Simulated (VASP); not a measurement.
Input of a VASP 6.6.1 run:

File INCAR:

```
SYSTEM = Ca7F16
ALGO = Normal
EDIFF = 1E-7
EDIFFG = -0.03
ENCUT = 520
GGA = PS
GGA_COMPAT = .False.
IBRION = 2
ISIF = 2
ISMEAR = 0
KPAR = 2
LASPH = .True.
LCHARG = .False.
LREAL = .False.
LWAVE = .False.
NCORE = 2
NELM = 120
NELMIN = 4
NSW = 80
PREC = Accurate
SIGMA = 0.05
```

The input KPOINTS:

```
k-points
0
Gamma
  2 2 2
  0 0 0
```

The input POSCAR:

```
Ca7F16
1.0
    0.0000000000      5.2645000000      5.2645000000
    5.2645000000      0.0000000000      5.2645000000
    5.2645000000      5.2645000000      0.0000000000
Ca F
7 16
Direct
    0.0023358000      0.0035708000     -0.0006317000
   -0.0008486000      0.0061081000      0.4950569000
    0.0053033000      0.4984714000     -0.0005682000
    0.0103926000      0.5002825000      0.4925172000
    0.5026348000     -0.0051733000     -0.0030579000
    0.4979728000      0.0042583000      0.4990108000
    0.4999262000      0.4921058000      0.5043485000
    0.1258788000      0.1249424000      0.1172751000
    0.3781343000      0.3699125000      0.3726078000
    0.1167821000      0.1297001000      0.6244725000
    0.3769932000      0.3796863000      0.8725649000
    0.1368983000      0.6228215000      0.1195081000
    0.3735602000      0.8803282000      0.3776623000
    0.1273502000      0.6238765000      0.6269955000
    0.3698332000      0.8671676000      0.8869863000
    0.6202370000      0.1223069000      0.1351649000
    0.8779302000      0.3692329000      0.3747121000
    0.6276748000      0.1268411000      0.6231051000
    0.8783749000      0.3716331000      0.8755731000
    0.6318695000      0.6219102000      0.1222553000
    0.8653887000      0.8775954000      0.3755877000
    0.6188149000      0.6182977000      0.6357599000
    0.8655505000      0.8702867000      0.8775983000
```

Potentials or basis: VASP PAW PBE potentials, release 64 (Ca_sv, F).

Launch:

```sh
$ cat potpaw_PBE.64/Ca_sv/POTCAR potpaw_PBE.64/F/POTCAR > POTCAR
$ mpirun -np 4 vasp_std > vasp.out
```

Question: Estimate the band gap on the k mesh.

Answer: Zero (bands 91 and 92 overlap by 0.12 eV).

Question: Predict the energy gained by relaxing.

Answer: 14.0 meV/atom.

Step by step:
```tsv
step	energy change (eV)	largest force (eV/Å)	pressure (GPa)
1	0.0000	0.8025	7.64
2	-0.1941	0.3916	7.59
3	-0.2561	0.3019	7.77
4	-0.2878	0.1920	7.99
5	-0.3107	0.1458	8.41
6	-0.3188	0.0520	8.54
7	-0.3197	0.0544	8.60
8	-0.3211	0.0255	8.63
```

Caveat: the k points lie up to 0.52 Å⁻¹ apart; the PAW data sets were made with another functional, which shifts forces and pressure a little.

Cost: a run of the PBEsol relaxation behind this (23 atoms in its input) took 15 min of wall time on 4 MPI ranks of Intel Xeon Platinum 8375C (Ice Lake). The host was shared with other jobs.
